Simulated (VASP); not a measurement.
# Co (P6_3/mmc) in VASP: a series of runs

Runs on Co. Level: RPBE. Tasks: single point, relaxation of cell and atoms.

Program: VASP 6.6.1. These are calculated values, not measurements. Logs are shortened: lines on timing, memory, paths and dates and some standing lists are left out, and cuts for length are marked.

## 1. The cell of the first run

The structure is hexagonal, space group P6_3/mmc (No. 194). The conventional cell has a = 2.574 Å, b = 2.574 Å, c = 4.146 Å, α = 90.00°, β = 90.00°, γ = 120.00°. Within 3.4 Å of Co (site symmetry -6m2) lie 12 Co at 2.55 to 2.57 Å.

## 2. Single point, RPBE (volume scaled by 1.12)

File INCAR:

```
  PREC = Accurate
  ENCUT = 520
  EDIFF = 1E-7
  ISMEAR = -1
  SIGMA = 0.1
  LREAL = F
  LASPH = T
  NELM = 80
  ALGO = Normal
  ISIF = 2
  LWAVE = F
  LCHARG = F
  GGA = RP
  NBANDS = 16
```

File KPOINTS:

```
regular mesh
0
Gamma
  24 24 13
```

File POSCAR:

```
Co
1.0
    2.5735071671      0.0000000000      0.0000000000
   -1.2867535835      2.2287225836      0.0000000000
    0.0000000000      0.0000000000      4.1464110343
Co
2
Direct
    0.3333333333      0.6666666667      0.2500000000
    0.6666666667      0.3333333333      0.7500000000
```

Potentials or basis: VASP PAW PBE potentials, release 64 (Co).

Command:

```bash
$ cat potpaw_PBE.64/Co/POTCAR > POTCAR
$ mpirun -np 1 vasp_std > vasp.out
```

OUTCAR:

```text
PREC = Accurate
   ENCUT = 520
   EDIFF = 1E-7
   ISMEAR = -1
   LREAL = F
   LASPH = T
   NELM = 80
   ISIF = 2
   GGA = RP

 ion  position               nearest neighbor table
   1  0.333  0.667  0.250-   2 2.55   2 2.55   2 2.55   2 2.55   2 2.55   2 2.55
   2  0.667  0.333  0.750-   1 2.55   1 2.55   1 2.55   1 2.55   1 2.55   1 2.55

  LATTYP: Found a hexagonal cell.
 ALAT       =     2.5735071671
 C/A-ratio  =     1.6111907856

  Lattice vectors:

 A1 = (   2.5735071671,   0.0000000000,   0.0000000000)
 A2 = (  -1.2867535835,   2.2287225836,   0.0000000000)
 A3 = (   0.0000000000,   0.0000000000,   4.1464110343)

Analysis of symmetry for initial positions (statically):
=====================================================================
 Subroutine PRICEL returns:
 Original cell was already a primitive cell.

 Routine SETGRP: Setting up the symmetry group for a
 hexagonal supercell.

 Subroutine GETGRP returns: Found 24 space group operations
 (whereof 12 operations were pure point group operations)
 out of a pool of 24 trial point group operations.

The static configuration has the point symmetry D_3d.
 The point group associated with its full space group is D_6h.

Analysis of symmetry for dynamics (positions and initial velocities):
=====================================================================
 Subroutine PRICEL returns:
 Original cell was already a primitive cell.

 Routine SETGRP: Setting up the symmetry group for a
 hexagonal supercell.

 Subroutine GETGRP returns: Found 24 space group operations
 (whereof 12 operations were pure point group operations)
 out of a pool of 24 trial point group operations.

The dynamic configuration has the point symmetry D_3d.
 The point group associated with its full space group is D_6h.

 Subroutine INISYM returns: Found 24 space group operations
 (whereof 12 operations are pure point group operations),
 and found     1 'primitive' translations

----------------------------------------------------------------------------------------

                                     Primitive cell

  volume of cell :      23.7823

  direct lattice vectors                    reciprocal lattice vectors
     2.573507167  0.000000000  0.000000000     0.388574787  0.224343758  0.000000000
    -1.286753583  2.228722584  0.000000000     0.000000000  0.448687516  0.000000000
     0.000000000  0.000000000  4.146411034     0.000000000  0.000000000  0.241172424

  length of vectors
     2.573507167  2.573507167  4.146411034     0.448687516  0.448687516  0.241172424

  position of ions in fractional coordinates (direct lattice)
     0.333333333  0.666666667  0.250000000
     0.666666667  0.333333333  0.750000000

  ion indices of the primitive-cell ions
   primitive index   ion index
                 1           1
                 2           2

----------------------------------------------------------------------------------------

 KPOINTS: regular mesh

Automatic generation of k-mesh.
 Grid dimensions read from file:
 generate k-points for:   24   24   13

 Generating k-lattice:

  Cartesian coordinates                     Fractional coordinates (reciprocal lattice)
     0.016190616  0.009347657  0.000000000     0.041666667 -0.000000000  0.000000000
     0.000000000  0.018695313  0.000000000     0.000000000  0.041666667  0.000000000
     0.000000000  0.000000000  0.018551725     0.000000000  0.000000000  0.076923077

  Length of vectors
     0.018695313  0.018695313  0.018551725

  Shift w.r.t. Gamma in fractional coordinates (k-lattice)
     0.000000000  0.000000000  0.000000000

 Subroutine IBZKPT returns following result:
 ===========================================

 Found    427 irreducible k-points:

 Following reciprocal coordinates:
            Coordinates               Weight
  0.000000  0.000000  0.000000      1.000000
  0.041667 -0.000000  0.000000      6.000000
  0.083333  0.000000  0.000000      6.000000
  0.125000  0.000000  0.000000      6.000000
  0.166667 -0.000000  0.000000      6.000000
  0.208333 -0.000000  0.000000      6.000000
[... 16 lines left out ...]
  0.416667  0.041667  0.000000     12.000000
  0.458333  0.041667  0.000000     12.000000
 [... further k-points ...]
   k-points           NKPTS =    427   k-points in BZ     NKDIM =    427   number of bands    NBANDS=     16
   number of dos      NEDOS =    301   number of ions     NIONS =      2
   total plane-waves  NPLWV =  12800
   dimension x,y,z NGX =    20 NGY =   20 NGZ =   32
   dimension x,y,z NGXF=    40 NGYF=   40 NGZF=   64
   ions per type =               2
   NGX,Y,Z   is equivalent  to a cutoff of  12.92, 12.92, 12.83 a.u.
   NGXF,Y,Z  is equivalent  to a cutoff of  25.84, 25.84, 25.66 a.u.
 SYSTEM =  unknown system
   PREC   = accura    normal or accurate (medium, high low for compatibility)
   ISTART =      0    job   : 0-new  1-cont  2-samecut
   ICHARG =      2    charge: 1-file 2-atom 10-const
   ISPIN  =      1    spin polarized calculation?
   LNONCOLLINEAR =      F non collinear calculations
   LSORBIT =      F    spin-orbit coupling
   LASPH  =      T    aspherical Exc in radial PAW
   ENCUT  =  520.0 eV  38.22 Ry    6.18 a.u.   4.79  4.79  7.71*2*pi/ulx,y,z
   NELM   =     80;   NELMIN=  2; NELMDL= -5     # of ELM steps
   EDIFF  = 0.1E-06   stopping-criterion for ELM
   LREAL  =      F    real-space projection
   EDIFFG = 0.1E-05   stopping-criterion for IOM
   NSW    =      0    number of steps for IOM
   IBRION =     -1    ionic relax: 0-MD 1-quasi-New 2-CG
   NFREE  =      0    steps in history (QN), initial steepest desc. (CG)
   ISIF   =      2    stress and relaxation
   ISYM   =      2    0-nonsym 1-usesym 2-fastsym
   POTIM  = 0.5000    time-step for ionic-motion
   TEBEG  =    0.0;   TEEND  =   0.0 temperature during run
   PSTRESS=    0.0 pullay stress
   NELECT =      18.0000    total number of electrons
   NUPDOWN=      -1.0000    fix difference up-down
   EMIN   =  10.00;   EMAX   =-10.00  energy-range for DOS
   EFERMI =   0.00;   METHOD = LEGACY
   ISMEAR =    -1;   SIGMA  =   0.10  broadening in eV -4-tet -1-fermi 0-gaus
   EFERMI_NEDOS =   21; number of points for ismear=-14 and -15
   IALGO  =     38    algorithm
   IMIX   =      4    mixing-type and parameters
     AMIX     =   0.40;   BMIX     =  1.00
     AMIX_MAG =   1.60;   BMIX_MAG =  1.00
  volume/ion in A,a.u.               =      11.89        80.25
  Fermi-wavevector in a.u.,A,eV,Ry     =   1.491928  2.819334 30.284500  2.225848
  Thomas-Fermi vector in A             =   2.604520
   LORBIT       =      0    0 simple, 1 ext, 2 COOP (PROOUT), +10 PAW based schemes
   GGA     = RP    functional components
   LHFCALC =     F    Hartree Fock is set to
   AEXX    =    0.0000 exact exchange contribution
   IVDW    =     0    specifies the selected vdW correction
   LEPSILON=     F    determine dielectric tensor
   LRPA    =     F    only Hartree local field effects (RPA)
 non-spin polarized calculation
  energy-cutoff  :      520.00
  volume of cell :       23.78
 maximum number of plane-waves:       660
 NGX is ok and might be reduce to    20
   NGX =  9   NGY =  9   NGZ = 15

 number of electron      18.0000015 magnetization

 Free energy of the ion-electron system (eV)
  ---------------------------------------------------
  ext. energy  EPLUGINS =         0.00000000
  ---------------------------------------------------
  free energy    TOTEN  =       -12.43312513 eV

  energy without entropy =      -12.21904148  energy(sigma->0) =      -12.32608331

 E-fermi :   8.9716     XC(G=0): -12.7728

 val. band max:        8.9714216273   @ k =   0.2917   0.0000   0.3846
 cond. band min:       8.9716251813   @ k =   0.0417  -0.0000   0.3846
 fundamental gap:      0.0002035540
 Fermi energy:         8.9716087461

 k-point     1 :       0.0000    0.0000    0.0000
  band No.  band energies     occupation
      1       0.7626      2.00000
      2       4.9017      2.00000
      3       7.4413      2.00000
      4       7.4628      2.00000
      5       7.4628      2.00000
      6       7.7549      1.99999
[... 8 lines left out ...]
     15      32.1700      0.00000
     16      32.1700      0.00000

 k-point     2 :       0.0417   -0.0000    0.0000
  band No.  band energies     occupation
      1       0.8195      2.00000
      2       4.9376      2.00000
      3       7.3532      2.00000
      4       7.4887      2.00000
      5       7.5424      2.00000
      6       7.7409      1.99999
[... 8 lines left out ...]
     15      31.1043      0.00000
     16      31.3768      0.00000

 k-point     3 :       0.0833    0.0000    0.0000
  band No.  band energies     occupation
      1       0.9891      2.00000
      2       5.0415      2.00000
      3       7.2397      2.00000
      4       7.5654      2.00000
      5       7.6258      2.00000
      6       7.7096      1.99999
[... 8 lines left out ...]
     15      30.2061      0.00000
     16      30.3851      0.00000

 k-point     4 :       0.1250    0.0000    0.0000
  band No.  band energies     occupation
      1       1.2678      2.00000
      2       5.2016      2.00000
      3       7.1102      2.00000
      4       7.4999      2.00000
      5       7.6147      2.00000
      6       7.6896      1.99999
[... 8 lines left out ...]
     15      29.0539      0.00000
     16      29.9347      0.00000

 k-point     5 :       0.1667   -0.0000    0.0000
  band No.  band energies     occupation
      1       1.6489      2.00000
      2       5.3950      2.00000
      3       6.9746      2.00000
      4       7.1157      2.00000
      5       7.5434      2.00000
      6       7.8301      1.99998
[... 8 lines left out ...]
     15      27.9620      0.00000
     16      29.5095      0.00000

 k-point     6 :       0.2083   -0.0000    0.0000
  band No.  band energies     occupation
      1       2.1217      2.00000
      2       5.5841      2.00000
      3       6.7712      2.00000
      4       6.8531      2.00000
      5       7.4762      2.00000
      6       7.7339      1.99999
[... 8 lines left out ...]
     15      26.9458      0.00000
     16      29.0241      0.00000

 k-point     7 :       0.2500    0.0000    0.0000
  band No.  band energies     occupation
      1       2.6693      2.00000
      2       5.7171      2.00000
      3       6.4737      2.00000
      4       6.7731      2.00000
      5       7.4405      2.00000
      6       7.6367      2.00000
[... 8 lines left out ...]
     15      26.0171      0.00000
     16      28.1464      0.00000

 k-point     8 :       0.2917    0.0000    0.0000
  band No.  band energies     occupation
      1       3.2649      2.00000
      2       5.7546      2.00000
      3       6.2242      2.00000
      4       6.7502      2.00000
      5       7.4605      2.00000
      6       7.5445      2.00000
[... 8 lines left out ...]
     15      25.1889      0.00000
     16      26.6449      0.00000

 k-point     9 :       0.3333    0.0000    0.0000
  band No.  band energies     occupation
      1       3.8660      2.00000
      2       5.7103      2.00000
      3       6.0220      2.00000
      4       6.7746      2.00000
      5       7.4623      2.00000
      6       7.5354      2.00000
[... 8 lines left out ...]
     15      24.4760      0.00000
     16      25.2252      0.00000
[... 172 lines left out ...]
 k-point    19 :       0.2500    0.0417    0.0000
  band No.  band energies     occupation
      1       3.0006      2.00000
      2       5.7704      2.00000
      3       6.3366      2.00000
      4       6.7252      2.00000
      5       7.4472      2.00000
      6       7.5444      2.00000
[... 8 lines left out ...]
     15      24.9584      0.00000
     16      27.4120      0.00000

 k-point    20 :       0.2917    0.0417    0.0000
  band No.  band energies     occupation
      1       3.6038      2.00000
      2       5.7617      2.00000
      3       6.1155      2.00000
      4       6.7268      2.00000
      5       7.4635      2.00000
      6       7.4962      2.00000
[... 8 lines left out ...]
     15      24.2470      0.00000
     16      25.9533      0.00000

 k-point    21 :       0.3333    0.0417    0.0000
  band No.  band energies     occupation
      1       4.1841      2.00000
      2       5.6920      2.00000
      3       5.9403      2.00000
      4       6.7726      2.00000
      5       7.3961      2.00000
      6       7.5866      2.00000
[... 8 lines left out ...]
     15      23.6349      0.00000
     16      24.5789      0.00000

 k-point    22 :       0.3750    0.0417    0.0000
  band No.  band energies     occupation
      1       4.6734      2.00000
      2       5.6028      2.00000
      3       5.8100      2.00000
      4       6.8648      2.00000
      5       7.3448      2.00000
      6       7.5460      2.00000
[... 8 lines left out ...]
     15      23.1308      0.00000
     16      23.3061      0.00000

 k-point    23 :       0.4167    0.0417    0.0000
  band No.  band energies     occupation
      1       5.0170      2.00000
      2       5.5159      2.00000
      3       5.7238      2.00000
      4       6.9893      2.00000
      5       7.3107      2.00000
      6       7.4975      2.00000
[... 8 lines left out ...]
     15      22.1860      0.00000
     16      22.6851      0.00000

 k-point    24 :       0.4583    0.0417    0.0000
  band No.  band energies     occupation
      1       5.2056      2.00000
      2       5.4432      2.00000
      3       5.6809      2.00000
      4       7.0836      2.00000
      5       7.2939      2.00000
      6       7.4719      2.00000
[... 8 lines left out ...]
     15      21.4015      0.00000
     16      22.2047      0.00000

 [... further k-points ...]
[... 5 lines left out ...]
  --------------------------------------------------------------------------------------
  -------------------------------------------------------------------------------------
  Total       -2.9017437     -2.9017437     -2.9907300     -0.0000000     -0.0000000      0.0000000
  in kB     -195.4861045   -195.4861045   -201.4809723     -0.0000000     -0.0000000      0.0000000
  external PRESSURE =    -197.4843938 kB  Pullay stress =       0.0000000 kB

 VOLUME and BASIS-vectors are now :
 -----------------------------------------------------------------------------
  energy-cutoff  :      520.00
  volume of cell :       23.78
      direct lattice vectors                 reciprocal lattice vectors
     2.573507167  0.000000000  0.000000000     0.388574787  0.224343758  0.000000000
    -1.286753583  2.228722584  0.000000000     0.000000000  0.448687516  0.000000000
     0.000000000  0.000000000  4.146411034     0.000000000  0.000000000  0.241172424

 POSITION                                       TOTAL-FORCE (eV/Angst)
 -----------------------------------------------------------------------------------
     -0.00000      1.48582      1.03660        -0.000000      0.000000      0.000000
      1.28675      0.74291      3.10981         0.000000     -0.000000      0.000000
 -----------------------------------------------------------------------------------
    total drift:                               -0.000000      0.000000     -0.000000

  FREE ENERGIE OF THE ION-ELECTRON SYSTEM (eV)
  ---------------------------------------------------
  free  energy   TOTEN  =       -12.4331251302 eV

  energy  without entropy=      -12.2190414836  energy(sigma->0) =      -12.32608331
```

Wall time 99 s (1 thread of Intel Xeon 6975P-C, shared host); peak memory 0.25 GiB.

Results:

| Item | Value |
| --- | --- |
| Free energy | -12.4331 eV |
| Pressure | -19.7 GPa |
| Band gap on the k mesh | zero (band 9 reaches 9.28 eV, above the bottom of band 10 at 8.05 eV) |

Caveat: the cell differs from its parent crystal (volume scaled by 1.12); the PAW data sets were made with another functional, which shifts forces and pressure a little; the run has no spin polarisation. Spin polarisation is off, so any magnetic state and its effect on volume and gap are missing.

## 3. Single point, RPBE, non-collinear spin, zero start, spin-orbit coupling

This run uses another cell than the first one, of 10.62 Å³/atom, 0.893 times its volume.

File INCAR:

```
  PREC = Accurate
  ENCUT = 520
  EDIFF = 1E-6
  ISMEAR = -1
  SIGMA = 0.1
  LREAL = F
  LASPH = T
  NELM = 150
  ALGO = Normal
  ISIF = 2
  LWAVE = F
  LCHARG = F
  MAGMOM = 0 0 0 0 0 0
  LORBIT = 11
  LSORBIT = T
  GGA_COMPAT = F
  LORBMOM = T
  LMAXMIX = 4
  GGA = RP
  NBANDS = 30
```

File KPOINTS:

```
regular mesh
0
Gamma
  14 14 8
```

File POSCAR:

```
Co
1.0
    2.4781031202      0.0000000000      0.0000000000
   -1.2390515601      2.1461002553      0.0000000000
    0.0000000000      0.0000000000      3.9926969131
Co
2
Direct
    0.3333333333      0.6666666667      0.2500000000
    0.6666666667      0.3333333333      0.7500000000
```

Potentials or basis: VASP PAW PBE potentials, release 64 (Co).

Command:

```bash
$ cat potpaw_PBE.64/Co/POTCAR > POTCAR
$ mpirun -np 1 vasp_ncl > vasp.out
```

Run time: 2 min. Hardware: 1 thread of Intel Xeon 6975P-C, shared host; peak memory 0.24 GiB.

The run converged. Its results:

| Property | Result |
| --- | --- |
| Free energy | -12.6304 eV |
| Pressure | -0.4 GPa |
| Net moment | 0.00 μB per cell |
| Valence electrons inside the program's atomic spheres | Co 8.32 |

Stress tensor (GPa, compression positive):
```
-0.37  0.00  0.00
 0.00 -0.37  0.00
 0.00  0.00 -0.49
```

Moments on the atoms (μB; x, y, z):
```
Co  0.00 0.00 0.00
Co  0.00 0.00 0.00
```

Caveat: the PAW data sets were made with another functional, which shifts forces and pressure a little.

(Part 1 of 2 ends here.)
